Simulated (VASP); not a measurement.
# NiSeO in VASP: further runs, part 2 of 2

VASP 6.6.1.

## 3. Single point, PBEsol

This run uses another cell than the first one.

The input, INCAR:

```
  ALGO = Normal
  DIPOL = 0.5 0.5 0.311
  EDIFF = 1E-7
  ENCUT = 520
  GGA = PS
  IDIPOL = 3
  ISIF = 2
  ISMEAR = -1
  LASPH = True
  LCHARG = True
  LDIPOL = True
  LELF = True
  LREAL = False
  LVACPOTAV = True
  LVHAR = True
  LWAVE = False
  NBANDS = 18
  NELM = 80
  PREC = Accurate
  SIGMA = 0.02
```

The input, KPOINTS:

```
k-points
0
Gamma
  12 12 1
```

The input, POSCAR:

```
NiSeO
1.0
    3.0615058945      0.0000000000      0.0000000000
   -1.5307529472      2.6513418785      0.0000000000
    0.0000000000      0.0000000000     28.9177926664
Ni O Se
1 1 1
Direct
    0.0000000000      0.0000000000      0.3190323799
    0.3333333333      0.6666666667      0.3474931368
    0.6666666667      0.3333333333      0.2671557054
```

Potentials or basis: VASP PAW PBE potentials, release 64 (Ni, O, Se).

Launch:

```console
$ cat potpaw_PBE.64/Ni/POTCAR potpaw_PBE.64/O/POTCAR potpaw_PBE.64/Se/POTCAR > POTCAR
$ mpirun -np 1 vasp_std > vasp.out
```

OUTCAR:

```text
EDIFF = 1E-7
   ENCUT = 520
   GGA = PS
   ISIF = 2
   ISMEAR = -1
   LASPH = True
   LREAL = False
   NELM = 80
   PREC = Accurate

 ion  position               nearest neighbor table
   1  0.000  0.000  0.319-   2 1.95   2 1.95   2 1.95   3 2.32   3 2.32   3 2.32
   2  0.333  0.667  0.347-   1 1.95   1 1.95   1 1.95
   3  0.667  0.333  0.267-   1 2.32   1 2.32   1 2.32

  LATTYP: Found a hexagonal cell.
 ALAT       =     3.0615058945
 C/A-ratio  =     9.4456106449

  Lattice vectors:

 A1 = (   3.0615058945,   0.0000000000,   0.0000000000)
 A2 = (  -1.5307529472,   2.6513418785,   0.0000000000)
 A3 = (   0.0000000000,   0.0000000000,  28.9177926664)

Analysis of symmetry for initial positions (statically):
=====================================================================
 Subroutine PRICEL returns:
 Original cell was already a primitive cell.

 Routine SETGRP: Setting up the symmetry group for a
 hexagonal supercell.

 Subroutine GETGRP returns: Found  6 space group operations
 (whereof  6 operations were pure point group operations)
 out of a pool of 24 trial point group operations.

The static configuration has the point symmetry C_3v.

Analysis of symmetry for dynamics (positions and initial velocities):
=====================================================================
 Subroutine PRICEL returns:
 Original cell was already a primitive cell.

 Routine SETGRP: Setting up the symmetry group for a
 hexagonal supercell.

 Subroutine GETGRP returns: Found  6 space group operations
 (whereof  6 operations were pure point group operations)
 out of a pool of 24 trial point group operations.

The dynamic configuration has the point symmetry C_3v.

 Subroutine INISYM returns: Found  6 space group operations
 (whereof  6 operations are pure point group operations),
 and found     1 'primitive' translations

----------------------------------------------------------------------------------------

                                     Primitive cell

  volume of cell :     234.7286

  direct lattice vectors                    reciprocal lattice vectors
     3.061505895  0.000000000  0.000000000     0.326636640  0.188583752  0.000000000
    -1.530752947  2.651341878  0.000000000     0.000000000  0.377167505  0.000000000
     0.000000000  0.000000000 28.917792666     0.000000000  0.000000000  0.034580786

  length of vectors
     3.061505895  3.061505894 28.917792666     0.377167505  0.377167505  0.034580786

  position of ions in fractional coordinates (direct lattice)
     0.000000000  0.000000000  0.319032380
     0.333333333  0.666666667  0.347493137
     0.666666667  0.333333333  0.267155705

  ion indices of the primitive-cell ions
   primitive index   ion index
                 1           1
                 2           2
                 3           3

----------------------------------------------------------------------------------------

 KPOINTS: k-points

Automatic generation of k-mesh.
 Grid dimensions read from file:
 generate k-points for:   12   12    1

 Generating k-lattice:

  Cartesian coordinates                     Fractional coordinates (reciprocal lattice)
     0.027219720  0.015715313  0.000000000     0.083333333  0.000000000  0.000000000
     0.000000000  0.031430625  0.000000000     0.000000000  0.083333333  0.000000000
     0.000000000  0.000000000  0.034580786     0.000000000  0.000000000  1.000000000

  Length of vectors
     0.031430625  0.031430625  0.034580786

  Shift w.r.t. Gamma in fractional coordinates (k-lattice)
     0.000000000  0.000000000  0.000000000

 Subroutine IBZKPT returns following result:
 ===========================================

 Found     19 irreducible k-points:

 Following reciprocal coordinates:
            Coordinates               Weight
  0.000000  0.000000  0.000000      1.000000
  0.083333  0.000000  0.000000      6.000000
  0.166667 -0.000000  0.000000      6.000000
  0.250000 -0.000000  0.000000      6.000000
  0.333333 -0.000000  0.000000      6.000000
  0.416667 -0.000000  0.000000      6.000000
[... 11 lines left out ...]
  0.333333  0.250000  0.000000     12.000000
  0.333333  0.333333  0.000000      2.000000
   k-points           NKPTS =     19   k-points in BZ     NKDIM =     19   number of bands    NBANDS=     18
   number of dos      NEDOS =    301   number of ions     NIONS =      3
   total plane-waves  NPLWV = 124416
   dimension x,y,z NGX =    24 NGY =   24 NGZ =  216
   dimension x,y,z NGXF=    48 NGYF=   48 NGZF=  432
   ions per type =               1   1   1
   NGX,Y,Z   is equivalent  to a cutoff of  13.03, 13.03, 12.42 a.u.
   NGXF,Y,Z  is equivalent  to a cutoff of  26.06, 26.06, 24.84 a.u.
 SYSTEM =  unknown system
   PREC   = accura    normal or accurate (medium, high low for compatibility)
   ISTART =      0    job   : 0-new  1-cont  2-samecut
   ICHARG =      2    charge: 1-file 2-atom 10-const
   ISPIN  =      1    spin polarized calculation?
   LNONCOLLINEAR =      F non collinear calculations
   LSORBIT =      F    spin-orbit coupling
   LASPH  =      T    aspherical Exc in radial PAW
   ENCUT  =  520.0 eV  38.22 Ry    6.18 a.u.   5.69  5.69 53.77*2*pi/ulx,y,z
   NELM   =     80;   NELMIN=  2; NELMDL= -5     # of ELM steps
   EDIFF  = 0.1E-06   stopping-criterion for ELM
   LREAL  =      F    real-space projection
   EDIFFG = 0.1E-05   stopping-criterion for IOM
   NSW    =      0    number of steps for IOM
   IBRION =     -1    ionic relax: 0-MD 1-quasi-New 2-CG
   NFREE  =      0    steps in history (QN), initial steepest desc. (CG)
   ISIF   =      2    stress and relaxation
   ISYM   =      2    0-nonsym 1-usesym 2-fastsym
   POTIM  = 0.5000    time-step for ionic-motion
   TEBEG  =    0.0;   TEEND  =   0.0 temperature during run
   PSTRESS=    0.0 pullay stress
   NELECT =      22.0000    total number of electrons
   NUPDOWN=      -1.0000    fix difference up-down
   EMIN   =  10.00;   EMAX   =-10.00  energy-range for DOS
   EFERMI =   0.00;   METHOD = LEGACY
   ISMEAR =    -1;   SIGMA  =   0.02  broadening in eV -4-tet -1-fermi 0-gaus
   EFERMI_NEDOS =   21; number of points for ismear=-14 and -15
   IALGO  =     38    algorithm
   IMIX   =      4    mixing-type and parameters
     AMIX     =   0.40;   BMIX     =  1.00
     AMIX_MAG =   1.60;   BMIX_MAG =  1.00
  volume/ion in A,a.u.               =      78.24       528.01
  Fermi-wavevector in a.u.,A,eV,Ry     =   0.743636  1.405268  7.523947  0.552994
  Thomas-Fermi vector in A             =   1.838798
   LORBIT       =      0    0 simple, 1 ext, 2 COOP (PROOUT), +10 PAW based schemes
   GGA     = PS    functional components
   LHFCALC =     F    Hartree Fock is set to
   AEXX    =    0.0000 exact exchange contribution
   IVDW    =     0    specifies the selected vdW correction
   LEPSILON=     F    determine dielectric tensor
   LRPA    =     F    only Hartree local field effects (RPA)
 non-spin polarized calculation
  energy-cutoff  :      520.00
  volume of cell :      234.73
 maximum number of plane-waves:      6348
 NGX is ok and might be reduce to    24
   NGX = 11   NGY = 11   NGZ =107

 number of electron      21.9999987 magnetization

 dipolmoment           0.000000      0.000000      0.128515 electrons x Angstroem

 Free energy of the ion-electron system (eV)
  ---------------------------------------------------
  ext. energy  EPLUGINS =         0.00000000
  ---------------------------------------------------
  free energy    TOTEN  =       -15.93387312 eV

  energy without entropy =      -15.92783863  energy(sigma->0) =      -15.93085587

 E-fermi :  -4.1102     XC(G=0):  -2.2931

 val. band max:       -4.1102047815   @ k =   0.0833   0.0833   0.0000
 cond. band min:      -4.0884672916   @ k =   0.0833   0.0000   0.0000
 fundamental gap:      0.0217374899
 Fermi energy:        -4.1101585620

 k-point     1 :       0.0000    0.0000    0.0000
  band No.  band energies     occupation
      1     -22.2805      2.00000
      2     -19.3318      2.00000
      3      -9.7514      2.00000
      4      -8.8245      2.00000
      5      -8.8245      2.00000
      6      -6.9200      2.00000
[... 10 lines left out ...]
     17       2.2262      0.00000
     18       3.0073      0.00000
[... 361 lines left out ...]
      2     -16.8108      2.00000
      3     -10.0789      2.00000
      4      -9.9705      2.00000
      5      -9.0030      2.00000
      6      -7.7855      2.00000
[... 10 lines left out ...]
     17       7.1673      0.00000
     18       7.4616      0.00000

------------------------ aborting loop because EDIFF is reached ----------------------------------------

  FORCE on cell =-STRESS in cart. coord.  units (eV):
  Direction    XX          YY          ZZ          XY          YZ          ZX
  --------------------------------------------------------------------------------------
  -------------------------------------------------------------------------------------
  Total        0.1042175      0.1042175      0.0750631      0.0000000     -0.0000000      0.0000000
  in kB        0.7113534      0.7113534      0.5123551      0.0000000     -0.0000000      0.0000000
  external PRESSURE =       0.6450206 kB  Pullay stress =       0.0000000 kB

 VOLUME and BASIS-vectors are now :
 -----------------------------------------------------------------------------
  energy-cutoff  :      520.00
  volume of cell :      234.73
      direct lattice vectors                 reciprocal lattice vectors
     3.061505895  0.000000000  0.000000000     0.326636640  0.188583752  0.000000000
    -1.530752947  2.651341878  0.000000000     0.000000000  0.377167505  0.000000000
     0.000000000  0.000000000 28.917792666     0.000000000  0.000000000  0.034580786

 POSITION                                       TOTAL-FORCE (eV/Angst)
 -----------------------------------------------------------------------------------
      0.00000      0.00000      9.22571        -0.000000      0.000000      0.058335
     -0.00000      1.76756     10.04873         0.000000      0.000000      0.003244
      1.53075      0.88378      7.72555        -0.000000      0.000000     -0.061579
 -----------------------------------------------------------------------------------
    total drift:                               -0.000000     -0.000000     -0.000531

  FREE ENERGIE OF THE ION-ELECTRON SYSTEM (eV)
  ---------------------------------------------------
  free  energy   TOTEN  =       -15.9338731162 eV

  energy  without entropy=      -15.9278386301  energy(sigma->0) =      -15.93085587

 vacuum level on the upper side and lower side of the slab         3.372         0.507
```

OSZICAR:

```text
N       E                     dE             d eps       ncg     rms          rms(c)
DAV:   1     0.175063828870E+03    0.17506E+03   -0.78743E+03   684   0.919E+02
DAV:   2     0.816163751538E+01   -0.16690E+03   -0.15536E+03   892   0.221E+02
DAV:   3    -0.199344537485E+02   -0.28096E+02   -0.27295E+02   866   0.988E+01
[... 21 lines left out ...]
DAV:  25    -0.159338713272E+02   -0.17215E-05   -0.43452E-08   652   0.234E-03    0.295E-04
DAV:  26    -0.159338722622E+02   -0.93508E-06   -0.15736E-08   618   0.750E-04    0.140E-04
DAV:  27    -0.159338728457E+02   -0.58349E-06   -0.19240E-08   598   0.789E-04    0.264E-04
DAV:  28    -0.159338730330E+02   -0.18731E-06   -0.37863E-09   628   0.731E-04    0.716E-05
DAV:  29    -0.159338731162E+02   -0.83208E-07   -0.19822E-09   606   0.265E-04
   1 F= -.15933873E+02 E0= -.15930856E+02  d E =-.603449E-02
```

It took 2.5 min on 1 thread of Oxide Virtual Turin-like, shared host; peak memory 0.35 GiB.

What came out:

| Item | Value |
| --- | --- |
| Free energy | -15.9339 eV |
| Largest force | 0.062 eV/Å |
| Band gap on the k mesh | zero (bands 11 and 12 overlap by 0.45 eV) |

Forces in eV/Å, atoms in the order of the input:
```
Ni   0.000  0.000  0.058
O    0.000  0.000  0.003
Se   0.000  0.000 -0.062
```

Caveat: the PAW data sets were made with another functional, which shifts forces and pressure a little; the run has no spin polarisation; semilocal functionals often make such compounds metallic where correlation or magnetic order opens a gap, which also shifts bond lengths.

## 4. Single point, PBE

This run uses another cell than the first one.

The input, INCAR:

```
SYSTEM = NiSeO
PREC = Accurate ; ENCUT = 520
EDIFF = 1E-7 ; ISMEAR = -1
SIGMA = 0.02 ; LREAL = .False.
LASPH = .True. ; NELM = 80
ALGO = Normal ; ISIF = 2
LWAVE = .False. ; LCHARG = .False.
LDIPOL = .True. ; IDIPOL = 3
DIPOL = 0.5 0.5 0.311 ; GGA = PE
NBANDS = 18
```

The input, KPOINTS:

```
regular mesh
0
Gamma
  12 12 1
  0 0 0
```

The input, POSCAR:

```
NiSeO
1.0
    3.1420630988      0.0000000000      0.0000000000
   -1.5710315494      2.7211064638      0.0000000000
    0.0000000000      0.0000000000     28.9177926664
Ni O Se
1 1 1
Direct
    0.0000000000      0.0000000000      0.3173697240
    0.3333333333      0.6666666667      0.3465547862
    0.6666666667      0.3333333333      0.2697567120
```

Launch:

```console
$ cat potpaw_PBE.64/Ni/POTCAR potpaw_PBE.64/O/POTCAR potpaw_PBE.64/Se/POTCAR > POTCAR
$ mpirun -np 1 vasp_std > vasp.out
```

It took 98 s on 1 thread of Oxide Virtual Turin-like, shared host; peak memory 0.36 GiB.

It converged, with:

```yaml
Free_energy: -14.5938 eV
Largest_force: 0.452 eV/Å
Band_gap_on_the_k_mesh: zero (bands 11 and 12 overlap by 0.08 eV)
```

Forces on the atoms (eV/Å):
```
Ni   0.000  0.000  0.278
O    0.000  0.000  0.174
Se   0.000  0.000 -0.452
```

Levels at points of the mesh, in eV from the Fermi level:
```tsv
k point	band 9	band 10	band 11	band 12	band 13	band 14
(0.00, 0.00, 0.00)	-0.34	-0.04	-0.04	2.53	2.53	4.10
(0.50, 0.00, 0.00)	-1.56	-1.56	-0.90	1.16	1.79	5.61
```

Caveat: the run has no spin polarisation; semilocal functionals often make such compounds metallic where correlation or magnetic order opens a gap, which also shifts bond lengths. With open d or f shells a metallic result of PBE can be an artefact of self-interaction; +U or a hybrid may open a gap.

## 5. Single point, LDA

This run uses another cell than the first one.

The input, INCAR:

```
  PREC = Accurate
  ENCUT = 520
  EDIFF = 1E-7
  ISMEAR = -1
  SIGMA = 0.02
  LREAL = F
  LASPH = T
  NELM = 60
  ALGO = Normal
  ISIF = 2
  LWAVE = F
  LCHARG = T
  LDIPOL = T
  IDIPOL = 3
  DIPOL = 0.5 0.5 0.311
  LELF = T
  LVHAR = T
  LVACPOTAV = T
  NBANDS = 18
```

The input, KPOINTS:

```
Automatic mesh
0
Gamma
  12 12 1
```

POSCAR is that of step 4.

Potentials or basis: VASP PAW LDA potentials, release 64 (Ni, O, Se).

Launch:

```console
$ cat potpaw_LDA.64/Ni/POTCAR potpaw_LDA.64/O/POTCAR potpaw_LDA.64/Se/POTCAR > POTCAR
$ mpirun -np 1 vasp_std > vasp.out
```

Run time: 3.2 min. Hardware: 1 thread of Oxide Virtual Turin-like, shared host; peak memory 0.29 GiB.

The run converged. Its results:

```
Free energy            : -17.0174 eV
Largest force          : 0.664 eV/Å
Band gap on the k mesh : zero (bands 11 and 12 overlap by 0.13 eV)
```

Forces on the atoms (eV/Å):
```
Ni   0.000  0.000  0.337
O    0.000  0.000 -0.664
Se   0.000  0.000  0.326
```

Levels at points of the mesh, in eV from the Fermi level:
```csv
k point,band 9,band 10,band 11,band 12,band 13,band 14
"(0.00, 0.00, 0.00)",-0.33,-0.05,-0.05,2.53,2.53,4.26
"(0.50, 0.00, 0.00)",-1.51,-1.50,-0.88,1.14,1.78,5.55
```

Caveat: the run has no spin polarisation; semilocal functionals often make such compounds metallic where correlation or magnetic order opens a gap, which also shifts bond lengths. Spin polarisation is off, so any magnetic state and its effect on volume and gap are missing.

## 6. Overview

```csv
level,potentials or basis,cell,gap on the mesh (eV),largest force (eV/Å)
LDA,"VASP PAW LDA potentials, release 64 (Ni, O, Se)","a = 3.032, b = 3.032, c = 28.918 Å, angles 90.0, 90.0, 120.0°, 3 atoms, atomic positions A",none,0.07
PBEsol,"VASP PAW PBE potentials, release 64 (Ni, O, Se)","a = 3.062, b = 3.062, c = 28.918 Å, angles 90.0, 90.0, 120.0°, 3 atoms, atomic positions B",none,0.06
PBE,"VASP PAW PBE potentials, release 64 (Ni, O, Se)","a = 3.142, b = 3.142, c = 28.918 Å, angles 90.0, 90.0, 120.0°, 3 atoms, atomic positions C",none,0.45
LDA,"VASP PAW LDA potentials, release 64 (Ni, O, Se)","a = 3.142, b = 3.142, c = 28.918 Å, angles 90.0, 90.0, 120.0°, 3 atoms, atomic positions C",none,0.66
```

Alike in all rows: task single point; no spin polarisation; k mesh 12 × 12 × 1; cutoff (eV) 520; smearing fermi-dirac 0.02 eV.

Caveats: the run has no spin polarisation; semilocal functionals often make such compounds metallic where correlation or magnetic order opens a gap, which also shifts bond lengths; the PAW data sets were made with another functional, which shifts forces and pressure a little (at least some runs).

Absolute energies hang on the potentials; compare differences alone.

The gap in the log of VASP goes by the Fermi energy; the results here count the filled bands.